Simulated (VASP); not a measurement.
# HfO2 (Fm-3m) in VASP: a series of runs, part 2 of 2

VASP 6.6.1. Earlier steps stand in the parts before.

**3. Single point, RPBE**

This run uses another cell than the first one, of 11.28 Å³/atom.

Input file INCAR:

```
SYSTEM = HfO2
  PREC = Accurate
  ENCUT = 600
  EDIFF = 1E-6
  ISMEAR = 0
  SIGMA = 0.02
  LREAL = .FALSE.
  LASPH = .TRUE.
  NELM = 120
  ALGO = Normal
  ISIF = 2
  LWAVE = .FALSE.
  LCHARG = .TRUE.
  GGA = RP
  LELF = .TRUE.
  LVHAR = .TRUE.
  NBANDS = 18
  GGA_COMPAT = .FALSE.
```

Input file KPOINTS:

```
regular mesh
0
G
  8 8 8
  0 0 0
```

Input file POSCAR:

```
HfO2
1.0
    0.0000000000      2.5669058050      2.5669058050
    2.5669058050      0.0000000000      2.5669058050
    2.5669058050      2.5669058050      0.0000000000
Hf O
1 2
Direct
    0.0000000000      0.0000000000      0.0000000000
    0.7500000000      0.7500000000      0.7500000000
    0.2500000000      0.2500000000      0.2500000000
```

Potentials or basis: VASP PAW PBE potentials, release 64 (Hf_pv, O).

Launch:

```bash
$ cat potpaw_PBE.64/Hf_pv/POTCAR potpaw_PBE.64/O/POTCAR > POTCAR
$ mpirun -np 1 vasp_std > vasp.out
```

OUTCAR:

```text
SYSTEM = HfO2
   PREC = Accurate
   ENCUT = 600
   EDIFF = 1E-6
   ISMEAR = 0
   LREAL = .FALSE.
   LASPH = .TRUE.
   NELM = 120
   ISIF = 2
   GGA = RP

 ion  position               nearest neighbor table
   1  0.000  0.000  0.000-   2 2.22   2 2.22   2 2.22   2 2.22   3 2.22   3 2.22   3 2.22   3 2.22

   2  0.750  0.750  0.750-   1 2.22   1 2.22   1 2.22   1 2.22
   3  0.250  0.250  0.250-   1 2.22   1 2.22   1 2.22   1 2.22

  LATTYP: Found a face centered cubic cell.
 ALAT       =     5.1338116100

  Lattice vectors:

 A1 = (   0.0000000000,   2.5669058050,   2.5669058050)
 A2 = (   2.5669058050,   0.0000000000,   2.5669058050)
 A3 = (   2.5669058050,   2.5669058050,   0.0000000000)

Analysis of symmetry for initial positions (statically):
=====================================================================
 Subroutine PRICEL returns:
 Original cell was already a primitive cell.

 Routine SETGRP: Setting up the symmetry group for a
 face centered cubic supercell.

 Subroutine GETGRP returns: Found 48 space group operations
 (whereof 48 operations were pure point group operations)
 out of a pool of 48 trial point group operations.

The static configuration has the point symmetry O_h .

Analysis of symmetry for dynamics (positions and initial velocities):
=====================================================================
 Subroutine PRICEL returns:
 Original cell was already a primitive cell.

 Routine SETGRP: Setting up the symmetry group for a
 face centered cubic supercell.

 Subroutine GETGRP returns: Found 48 space group operations
 (whereof 48 operations were pure point group operations)
 out of a pool of 48 trial point group operations.

The dynamic configuration has the point symmetry O_h .

 Subroutine INISYM returns: Found 48 space group operations
 (whereof 48 operations are pure point group operations),
 and found     1 'primitive' translations
[... 108 lines left out ...]
   NELECT =      22.0000    total number of electrons
   NUPDOWN=      -1.0000    fix difference up-down
   EMIN   =  10.00;   EMAX   =-10.00  energy-range for DOS
   EFERMI =   0.00;   METHOD = LEGACY
   ISMEAR =     0;   SIGMA  =   0.02  broadening in eV -4-tet -1-fermi 0-gaus
   EFERMI_NEDOS =   21; number of points for ismear=-14 and -15
   IALGO  =     38    algorithm
   IMIX   =      4    mixing-type and parameters
     AMIX     =   0.40;   BMIX     =  1.00
     AMIX_MAG =   1.60;   BMIX_MAG =  1.00
  volume/ion in A,a.u.               =      11.28        76.09
  Fermi-wavevector in a.u.,A,eV,Ry     =   1.418390  2.680369 27.372628  2.011831
  Thomas-Fermi vector in A             =   2.539521
   LORBIT       =      0    0 simple, 1 ext, 2 COOP (PROOUT), +10 PAW based schemes
   GGA     = RP    functional components
   LHFCALC =     F    Hartree Fock is set to
   AEXX    =    0.0000 exact exchange contribution
   IVDW    =     0    specifies the selected vdW correction
   LEPSILON=     F    determine dielectric tensor
   LRPA    =     F    only Hartree local field effects (RPA)
 non-spin polarized calculation
 Gauss-broadening in eV      SIGMA  =   0.02
  energy-cutoff  :      600.00
  volume of cell :       33.83
 maximum number of plane-waves:      1158
 NGX is ok and might be reduce to    30
   NGX = 15   NGY = 15   NGZ = 15

 number of electron      21.9999993 magnetization

 Free energy of the ion-electron system (eV)
  ---------------------------------------------------
  ext. energy  EPLUGINS =         0.00000000
  ---------------------------------------------------
  free energy    TOTEN  =       -28.90744567 eV

  energy without entropy =      -28.90744567  energy(sigma->0) =      -28.90744567

 E-fermi :   4.2878     XC(G=0): -11.4333

 val. band max:        4.1068715594   @ k =   0.5000   0.5000   0.0000
 cond. band min:       7.9171307400   @ k =   0.5000   0.5000   0.0000
 fundamental gap:      3.8102591805
 Fermi energy:         4.2877626980

 k-point     1 :       0.0000    0.0000    0.0000
  band No.  band energies     occupation
      1     -25.8167      2.00000
      2     -25.8167      2.00000
      3     -25.8167      2.00000
      4     -14.4677      2.00000
      5     -11.6611      2.00000
      6      -0.9940      2.00000
[... 481 lines left out ...]
      5     -12.5222      2.00000
      6      -0.5013      2.00000
[... 10 lines left out ...]
     17      15.0397      0.00000
     18      16.7781      0.00000

 [... further k-points ...]
[... 5 lines left out ...]
  --------------------------------------------------------------------------------------
  -------------------------------------------------------------------------------------
  Total       -0.8142739     -0.8142739     -0.8142739      0.0000000      0.0000000     -0.0000000
  in kB      -38.5674814    -38.5674814    -38.5674814      0.0000000      0.0000000     -0.0000000
  external PRESSURE =     -38.5674814 kB  Pullay stress =       0.0000000 kB

 VOLUME and BASIS-vectors are now :
 -----------------------------------------------------------------------------
  energy-cutoff  :      600.00
  volume of cell :       33.83
      direct lattice vectors                 reciprocal lattice vectors
     0.000000000  2.566905805  2.566905805    -0.194787046  0.194787046  0.194787046
     2.566905805  0.000000000  2.566905805     0.194787046 -0.194787046  0.194787046
     2.566905805  2.566905805  0.000000000     0.194787046  0.194787046 -0.194787046

 POSITION                                       TOTAL-FORCE (eV/Angst)
 -----------------------------------------------------------------------------------
      0.00000      0.00000      0.00000         0.000000      0.000000      0.000000
      3.85036      3.85036      3.85036        -0.000000     -0.000000     -0.000000
      1.28345      1.28345      1.28345         0.000000      0.000000      0.000000
 -----------------------------------------------------------------------------------
    total drift:                                0.000000     -0.000000      0.000000

  FREE ENERGIE OF THE ION-ELECTRON SYSTEM (eV)
  ---------------------------------------------------
  free  energy   TOTEN  =       -28.9074456701 eV

  energy  without entropy=      -28.9074456701  energy(sigma->0) =      -28.90744567
```

OSZICAR:

```text
N       E                     dE             d eps       ncg     rms          rms(c)
DAV:   1     0.104684159477E+03    0.10468E+03   -0.13583E+04  1044   0.135E+03
DAV:   2    -0.299891584307E+02   -0.13467E+03   -0.13014E+03  1310   0.311E+02
DAV:   3    -0.346957956025E+02   -0.47066E+01   -0.46850E+01  1244   0.502E+01
DAV:   4    -0.347245964497E+02   -0.28801E-01   -0.28786E-01  1270   0.426E+00
DAV:   5    -0.347247800217E+02   -0.18357E-03   -0.18357E-03  1186   0.328E-01    0.439E+01
DAV:   6    -0.290098202324E+02    0.57150E+01   -0.20553E+01  1064   0.320E+01    0.389E+01
DAV:   7    -0.289292385804E+02    0.80582E-01   -0.66976E-01  1182   0.676E+00    0.280E+01
DAV:   8    -0.289347705680E+02   -0.55320E-02   -0.37093E-01  1088   0.561E+00    0.101E+01
DAV:   9    -0.289061933596E+02    0.28577E-01   -0.82879E-02  1088   0.248E+00    0.261E+00
DAV:  10    -0.289073189158E+02   -0.11256E-02   -0.50089E-03  1138   0.536E-01    0.122E-01
DAV:  11    -0.289073831591E+02   -0.64243E-04   -0.28001E-04  1206   0.134E-01    0.306E-01
DAV:  12    -0.289074427879E+02   -0.59629E-04   -0.17556E-04  1116   0.839E-02    0.892E-02
DAV:  13    -0.289074447243E+02   -0.19365E-05   -0.65363E-06  1246   0.188E-02    0.151E-02
DAV:  14    -0.289074457676E+02   -0.10433E-05   -0.15003E-06  1066   0.827E-03    0.883E-03
DAV:  15    -0.289074456701E+02    0.97476E-07   -0.68435E-08   682   0.190E-03
   1 F= -.28907446E+02 E0= -.28907446E+02  d E =-.196461E-39
```

Wall time 34 s (1 thread of Intel Xeon 8481C, shared host); peak memory 0.18 GiB.

Results:

```
Free energy            : -28.9074 eV
Pressure               : -3.9 GPa
Band gap on the k mesh : 3.81 eV
```

Caveat: the cell stands under tension; the PAW data sets were made with another functional, which shifts forces and pressure a little; spin-orbit coupling is left out, which moves the levels of the heavy elements.

**4. Single point, RPBE**

This run uses another cell than the first one, of 11.26 Å³/atom.

Input file INCAR:

```
ALGO = Normal
EDIFF = 1E-6
ENCUT = 600
GGA = RP
GGA_COMPAT = F
ISIF = 2
ISMEAR = 0
LASPH = T
LCHARG = F
LREAL = F
LWAVE = F
NBANDS = 18
NELM = 120
PREC = Accurate
SIGMA = 0.1
```

Input file KPOINTS:

```
k-points
0
Gamma
  8 8 8
```

Input file POSCAR:

```
HfO2
1.0
    0.0000000000      2.5658154969      2.5658154969
    2.5658154969      0.0000000000      2.5658154969
    2.5658154969      2.5658154969      0.0000000000
Hf O
1 2
Direct
    0.0000000000      0.0000000000      0.0000000000
    0.7500000000      0.7500000000      0.7500000000
    0.2500000000      0.2500000000      0.2500000000
```

Launch:

```bash
$ cat potpaw_PBE.64/Hf_pv/POTCAR potpaw_PBE.64/O/POTCAR > POTCAR
$ mpirun -np 1 vasp_std > vasp.out
```

It took 62 s on 1 thread of Intel Xeon (Emerald Rapids), shared host; peak memory 0.18 GiB.

Results (log left out):

- Free energy: -28.9082 eV
- Pressure: -3.6 GPa
- Band gap on the k mesh: 3.81 eV

Levels at points of the mesh, in eV from the valence-band top:
| k point | band 9 | band 10 | band 11 | band 12 | band 13 | band 14 |
| --- | --- | --- | --- | --- | --- | --- |
| (0.00, 0.00, 0.00) | -0.59 | -0.59 | -0.59 | 3.87 | 3.87 | 5.71 |
| (0.50, 0.00, 0.00) | -2.62 | -1.79 | -1.79 | 4.55 | 4.55 | 6.66 |
| (0.50, 0.50, 0.00) | -1.46 | -1.46 | 0.00 | 3.81 | 5.38 | 6.32 |

Caveat: the cell stands under tension; the PAW data sets were made with another functional, which shifts forces and pressure a little; spin-orbit coupling is left out, which moves the levels of the heavy elements.

**5. Overview**

| cell | k mesh | smearing | gap on the mesh (eV) | pressure (GPa) |
| --- | --- | --- | --- | --- |
| a = 3.558 Å, angles 60.0°, 3 atoms | 6 × 6 × 6 | gaussian 0.1 eV | 3.97 | 11.3 |
| a = 3.630 Å, angles 60.0°, 3 atoms | 8 × 8 × 8 | gaussian 0.02 eV | 3.81 | -3.9 |
| a = 3.629 Å, angles 60.0°, 3 atoms | 8 × 8 × 8 | gaussian 0.1 eV | 3.81 | -3.6 |

Alike in all rows: task single point; level RPBE; potentials or basis VASP PAW PBE potentials, release 64 (Hf_pv, O); no spin polarisation; cutoff (eV) 600.

Caveats: the PAW data sets were made with another functional, which shifts forces and pressure a little; spin-orbit coupling is left out, which moves the levels of the heavy elements; the cell stands under tension (at least some runs); the cell stands under pressure (at least some runs).

Absolute energies hang on the potentials; compare differences alone.
